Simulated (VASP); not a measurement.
Input of a VASP 6.6.1 run:

The input INCAR:

```
SYSTEM = ZnS
ALGO = Normal
EDIFF = 1E-8
ENCUT = 600
GGA = PS
IBRION = 6
ISIF = 3
ISMEAR = 0
LASPH = .True.
LCHARG = .False.
LREAL = .False.
LWAVE = .False.
NBANDS = 16
NELM = 100
NFREE = 2
NSW = 1
POTIM = 0.015
PREC = Accurate
SIGMA = 0.01
```

Contents of KPOINTS:

```
k-points
0
Gamma
  8 8 8
  0 0 0
```

File POSCAR:

```
ZnS
1.0
    0.0000000000      2.6565693268      2.6565693268
    2.6565693268      0.0000000000      2.6565693268
    2.6565693268      2.6565693268      0.0000000000
Zn S
1 1
Direct
    0.7500000000      0.7500000000      0.7500000000
    0.0000000000      0.0000000000      0.0000000000
```

Potentials or basis: VASP PAW PBE potentials, release 64 (Zn, S).

Launch:

```bash
$ cat potpaw_PBE.64/Zn/POTCAR potpaw_PBE.64/S/POTCAR > POTCAR
$ mpirun -np 1 vasp_std > vasp.out
```

(1) Predict the elastic constants C11, C12, C44.

(2) What does it give for the Voigt bulk modulus?

(3) What does it give for the highest phonon frequency at Γ, LO-TO splitting left out?

Answers

(1) 116, 75, 48 GPa.

(2) 89 GPa.

(3) 291 cm⁻¹.

On the elastic constants: the cell is under a pressure of 2.2 GPa, the mean of the first three numbers on the first "in kB" line of OUTCAR. By convention, VASP's IBRION = 6 tables give the curvature of the energy in logarithmic strain, while the moduli and stability follow from the slopes of stress against strain. In a stressed cell the two differ by the pressure in the nine constants of the upper-left block (C11, C12, …, C33). So 2.2 GPa was added to those nine, and the others, such as C44, are unchanged. That makes C11 116 GPa in place of 114, and the Voigt bulk modulus 89 GPa in place of 86.

Caveat: the cell is under stress, which shifts elastic constants; the PAW data sets were made with another functional, which shifts forces and pressure a little.

Timing: the PBEsol elastic-constant run behind this (2 atoms in its input) took 8.2 min of wall time on one MPI rank of AMD EPYC 9R45 (Zen 5). The host was shared with other jobs, which can slow a run.
